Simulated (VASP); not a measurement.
# GaCo (C2/m) in VASP: further runs

Runs on GaCo. Level: PBE. Tasks: single point.

Everything below comes from runs of VASP 6.6.1. Logs are shortened: lines on timing, memory, paths and dates and some standing lists are left out, and cuts for length are marked.

## Step 1: The cell of the first run

The structure is monoclinic, space group C2/m (No. 12). The conventional cell has a = 9.003 Å, b = 2.753 Å, c = 4.171 Å, α = 90.00°, β = 107.61°, γ = 90.00°. Ga (site symmetry m) has 7 Co at 2.49 to 2.51 Å and 6 Ga at 2.75 to 3.03 Å within 3.3 Å. Within 3.3 Å of Co (site symmetry m) lie 7 Ga at 2.49 to 2.51 Å and 6 Co at 2.69 to 3.17 Å.

## Step 2: Single point, PBE

Input file INCAR:

```
PREC = Accurate
ENCUT = 520
EDIFF = 1E-6
ISMEAR = 0
SIGMA = 0.1
LREAL = F
LASPH = T
NELM = 80
ALGO = Normal
ISIF = 2
LWAVE = F
LCHARG = F
GGA = PE
NBANDS = 30
```

Input file KPOINTS:

```
regular mesh
0
Gamma
  6 6 4
```

Input file POSCAR:

```
GaCo
1.0
    4.5014368732     -1.3764156860      0.0000000000
    4.5014368732      1.3764156860      0.0000000000
   -1.2618309735      0.0000000000      3.9756151186
Ga Co
2 2
Direct
    0.1165283063      0.1165283063      0.3027743700
    0.8834716937      0.8834716937      0.6972256300
    0.6270189279      0.6270189279      0.8078154735
    0.3729810721      0.3729810721      0.1921845265
```

Potentials or basis: VASP PAW PBE potentials, release 64 (Ga_d, Co).

Command:

```
$ cat potpaw_PBE.64/Ga_d/POTCAR potpaw_PBE.64/Co/POTCAR > POTCAR
$ mpirun -np 1 vasp_std > vasp.out
```

OUTCAR:

```text
PREC = Accurate
   ENCUT = 520
   EDIFF = 1E-6
   ISMEAR = 0
   LREAL = F
   LASPH = T
   NELM = 80
   ISIF = 2
   GGA = PE

 ion  position               nearest neighbor table
   1  0.117  0.117  0.303-   4 2.49   3 2.49   3 2.49   3 2.51   3 2.51   4 2.51   4 2.51   2 2.75
                             2 2.83   2 2.83
   2  0.883  0.883  0.697-   3 2.49   4 2.49   4 2.49   4 2.51   4 2.51   3 2.51   3 2.51   1 2.75
                             1 2.83   1 2.83
   3  0.627  0.627  0.808-   2 2.49   1 2.49   1 2.49   1 2.51   1 2.51   2 2.51   2 2.51   4 2.69
                             4 2.69   4 2.88
   4  0.373  0.373  0.192-   1 2.49   2 2.49   2 2.49   2 2.51   2 2.51   1 2.51   1 2.51   3 2.69
                             3 2.69   3 2.88

  LATTYP: Found a base centered monoclinic cell.
 ALAT       =     9.0028737464
 B/A-ratio  =     0.3057725177
 C/A-ratio  =     0.4633030622
 COS(beta)  =    -0.3025205304

  Lattice vectors:

 A1 = (   4.5014368732,  -1.3764156860,   0.0000000000)
 A2 = (   4.5014368732,   1.3764156860,   0.0000000000)
 A3 = (  -1.2618309735,   0.0000000000,   3.9756151186)

Analysis of symmetry for initial positions (statically):
=====================================================================
 Subroutine PRICEL returns:
 Original cell was already a primitive cell.

 Routine SETGRP: Setting up the symmetry group for a
 base centered monoclinic supercell.

 Subroutine GETGRP returns: Found  4 space group operations
 (whereof  4 operations were pure point group operations)
 out of a pool of  4 trial point group operations.

The static configuration has the point symmetry C_2h.

Analysis of symmetry for dynamics (positions and initial velocities):
=====================================================================
 Subroutine PRICEL returns:
 Original cell was already a primitive cell.

 Routine SETGRP: Setting up the symmetry group for a
 base centered monoclinic supercell.

 Subroutine GETGRP returns: Found  4 space group operations
 (whereof  4 operations were pure point group operations)
 out of a pool of  4 trial point group operations.

The dynamic configuration has the point symmetry C_2h.

 Subroutine INISYM returns: Found  4 space group operations
 (whereof  4 operations are pure point group operations),
 and found     1 'primitive' translations

----------------------------------------------------------------------------------------

                                     Primitive cell
[... 95 lines left out ...]
   EDIFF  = 0.1E-05   stopping-criterion for ELM
   LREAL  =      F    real-space projection
   EDIFFG = 0.1E-04   stopping-criterion for IOM
   NSW    =      0    number of steps for IOM
   IBRION =     -1    ionic relax: 0-MD 1-quasi-New 2-CG
   NFREE  =      0    steps in history (QN), initial steepest desc. (CG)
   ISIF   =      2    stress and relaxation
   ISYM   =      2    0-nonsym 1-usesym 2-fastsym
   POTIM  = 0.5000    time-step for ionic-motion
   TEBEG  =    0.0;   TEEND  =   0.0 temperature during run
   PSTRESS=    0.0 pullay stress
   NELECT =      44.0000    total number of electrons
   NUPDOWN=      -1.0000    fix difference up-down
   EMIN   =  10.00;   EMAX   =-10.00  energy-range for DOS
   EFERMI =   0.00;   METHOD = LEGACY
   ISMEAR =     0;   SIGMA  =   0.10  broadening in eV -4-tet -1-fermi 0-gaus
   EFERMI_NEDOS =   21; number of points for ismear=-14 and -15
   IALGO  =     38    algorithm
   IMIX   =      4    mixing-type and parameters
     AMIX     =   0.40;   BMIX     =  1.00
     AMIX_MAG =   1.60;   BMIX_MAG =  1.00
  volume/ion in A,a.u.               =      12.32        83.11
  Fermi-wavevector in a.u.,A,eV,Ry     =   1.576573  2.979291 33.818392  2.485582
  Thomas-Fermi vector in A             =   2.677385
   LORBIT       =      0    0 simple, 1 ext, 2 COOP (PROOUT), +10 PAW based schemes
   GGA     = PE    functional components
   LHFCALC =     F    Hartree Fock is set to
   AEXX    =    0.0000 exact exchange contribution
   IVDW    =     0    specifies the selected vdW correction
   LEPSILON=     F    determine dielectric tensor
   LRPA    =     F    only Hartree local field effects (RPA)
 non-spin polarized calculation
 Gauss-broadening in eV      SIGMA  =   0.10
  energy-cutoff  :      520.00
  volume of cell :       49.26
 maximum number of plane-waves:      1344
   NGX = 17   NGY = 17   NGZ = 15

 number of electron      44.0000006 magnetization

 Free energy of the ion-electron system (eV)
  ---------------------------------------------------
  ext. energy  EPLUGINS =         0.00000000
  ---------------------------------------------------
  free energy    TOTEN  =       -20.54515319 eV

  energy without entropy =      -20.51900401  energy(sigma->0) =      -20.53207860

 E-fermi :   9.0319     XC(G=0): -12.9925

 val. band max:        9.0186734581   @ k =   0.3333   0.0000   0.2500
 cond. band min:       9.0325798355   @ k =   0.0000   0.0000   0.0000
 fundamental gap:      0.0139063774
 Fermi energy:         9.0319180250

 k-point     1 :       0.0000    0.0000    0.0000
  band No.  band energies     occupation
      1      -5.8310      2.00000
      2      -5.8154      2.00000
      3      -5.7278      2.00000
      4      -5.7167      2.00000
      5      -5.5509      2.00000
      6      -5.5226      2.00000
[... 781 lines left out ...]
     29      17.0170      0.00000
     30      17.8491      0.00000

 [... further k-points ...]

------------------------ aborting loop because EDIFF is reached ----------------------------------------

  FORCE on cell =-STRESS in cart. coord.  units (eV):
  Direction    XX          YY          ZZ          XY          YZ          ZX
  --------------------------------------------------------------------------------------
  -------------------------------------------------------------------------------------
  Total        0.0805781      0.1192215      0.0476692      0.0000000      0.0000000      0.1195889
  in kB        2.6205492      3.8773074      1.5502903      0.0000000      0.0000000      3.8892537
  external PRESSURE =       2.6827156 kB  Pullay stress =       0.0000000 kB

 VOLUME and BASIS-vectors are now :
 -----------------------------------------------------------------------------
  energy-cutoff  :      520.00
  volume of cell :       49.26
      direct lattice vectors                 reciprocal lattice vectors
     4.501436873 -1.376415686  0.000000000     0.111075644 -0.363262352  0.035254592
     4.501436873  1.376415686  0.000000000     0.111075644  0.363262352  0.035254592
    -1.261830973  0.000000000  3.975615119     0.000000000  0.000000000  0.251533403

 POSITION                                       TOTAL-FORCE (eV/Angst)
 -----------------------------------------------------------------------------------
      0.66704      0.00000      1.20371        -0.010635      0.000000     -0.017959
      7.07400      0.00000      2.77190         0.010635      0.000000      0.017959
      4.62565      0.00000      3.21156        -0.035423      0.000000     -0.018424
      3.11540      0.00000      0.76405         0.035423      0.000000      0.018424
 -----------------------------------------------------------------------------------
    total drift:                                0.000000      0.000000     -0.000000

  FREE ENERGIE OF THE ION-ELECTRON SYSTEM (eV)
  ---------------------------------------------------
  free  energy   TOTEN  =       -20.5451531911 eV

  energy  without entropy=      -20.5190040062  energy(sigma->0) =      -20.53207860
```

stdout:

```text
POSCAR found type information on POSCAR GaCo
 POSCAR found :  2 types and       4 ions
 scaLAPACK will be used
 LDA part: xc-table for (Slater+PW92), standard interpolation
 POSCAR, INCAR and KPOINTS ok, starting setup
 FFT: planning ... GRIDC
 FFT: planning ... GRID_SOFT
 FFT: planning ... GRID
 WAVECAR not read
 entering main loop
```

Wall time 32 s (1 thread of Intel Xeon 6975P-C (Granite Rapids), shared host); peak memory 0.22 GiB.

Results:

| Item | Value |
| --- | --- |
| Free energy | -20.5452 eV |
| Pressure | 0.3 GPa |
| Largest force | 0.040 eV/Å |
| Band gap on the k mesh | zero (bands 22 and 23 overlap by 1.05 eV) |

Forces in eV/Å, atoms in the order of the input:
```
Ga  -0.011  0.000 -0.018
Ga   0.011  0.000  0.018
Co  -0.035  0.000 -0.018
Co   0.035  0.000  0.018
```

Caveat: the k points lie up to 0.40 Å⁻¹ apart, too coarse for converged energies and pressures of a metal; the run has no spin polarisation.

## Step 3: Single point, PBE, collinear spin, ferromagnetic start

Input file INCAR:

```
SYSTEM = GaCo
PREC     = Accurate       ! precision mode
ENCUT    = 520            ! plane-wave cutoff, eV
EDIFF    = 1E-7           ! SCF threshold, eV
ISMEAR   = 0              ! smearing method
SIGMA    = 0.1            ! smearing width, eV
LREAL    = .FALSE.        ! projectors in reciprocal space
LASPH    = .TRUE.         ! aspherical terms in the spheres
NELM     = 150            ! most SCF steps
ALGO     = Normal         ! electronic algorithm
ISIF     = 2              ! what is computed and relaxed
LWAVE    = .FALSE.        ! write WAVECAR
LCHARG   = .FALSE.        ! write CHGCAR
ISPIN    = 2              ! spin polarisation
MAGMOM   = 0 0 3 3        ! initial moments
LORBIT   = 11             ! projections on sites
LMAXMIX  = 4              ! l up to which the mixer works
GGA      = PE             ! functional
NBANDS   = 34             ! bands
```

Input file KPOINTS:

```
regular mesh
0
G
  6 6 4
  0 0 0
```

POSCAR is that of step 2.

Potentials or basis: VASP PAW PBE potentials, release 64 (Ga_d, Co).

Command:

```
$ cat potpaw_PBE.64/Ga_d/POTCAR potpaw_PBE.64/Co/POTCAR > POTCAR
$ mpirun -np 1 vasp_std > vasp.out
```

Run time: 84 s. Hardware: 1 thread of Intel Xeon 6975P-C (Granite Rapids), shared host; peak memory 0.3 GiB.

The run converged. Its results:

```yaml
Free_energy: -20.5684 eV
Pressure: 0.7 GPa
Largest_force: 0.074 eV/Å
Net_moment: 0.93 μB per cell
Site_moments: Ga -0.02; Co +0.50 μB
Valence_electrons_inside_the_program's_atomic_spheres: Ga 11.78; Co 8.29
```

Forces on the atoms (eV/Å):
```
Ga   0.025  0.000 -0.012
Ga  -0.025  0.000  0.012
Co   0.070  0.000  0.022
Co  -0.070  0.000 -0.022
```

Stress tensor (GPa, compression positive):
```
 0.81  0.00 -0.55
 0.00  1.19  0.00
-0.55  0.00  0.24
```

Levels at points of the mesh, in eV from the Fermi level:
Spin up:
| k point | band 21 | band 22 | band 23 | band 24 | band 25 | band 26 |
| --- | --- | --- | --- | --- | --- | --- |
| (0.00, 0.00, 0.00) | -0.79 | -0.73 | -0.27 | 1.19 | 1.68 | 2.85 |
| (0.50, 0.00, 0.00) | -0.44 | -0.23 | 0.39 | 1.97 | 3.69 | 5.32 |
| (0.50, 0.50, 0.00) | -0.80 | -0.48 | -0.48 | 1.52 | 3.16 | 5.78 |
| (0.00, 0.00, 0.50) | -0.72 | -0.49 | 0.00 | 0.52 | 3.15 | 4.53 |
| (0.50, 0.00, 0.50) | -0.82 | -0.70 | 0.05 | 0.46 | 1.89 | 2.58 |
| (0.50, 0.50, 0.50) | -0.96 | -0.94 | -0.68 | 0.31 | 6.74 | 7.71 |
Spin down:
```
           k point  band 19  band 20  band 21  band 22  band 23  band 24  band 25  band 26
(0.00, 0.00, 0.00)    -0.70    -0.60    -0.35    -0.19     0.10     1.33     2.00     3.09
(0.50, 0.00, 0.00)    -0.67    -0.53    -0.14     0.43     0.93     2.30     3.69     5.47
(0.50, 0.50, 0.00)    -0.74    -0.45    -0.42    -0.17     0.15     1.72     3.29     5.89
(0.00, 0.00, 0.50)    -1.04    -0.92    -0.32     0.14     0.38     0.88     3.27     4.70
(0.50, 0.00, 0.50)    -0.98    -0.74    -0.45    -0.35     0.64     0.91     2.23     2.77
(0.50, 0.50, 0.50)    -0.72    -0.66    -0.59    -0.48    -0.10     0.82     6.74     7.82
```

Caveat: the k points lie up to 0.40 Å⁻¹ apart.
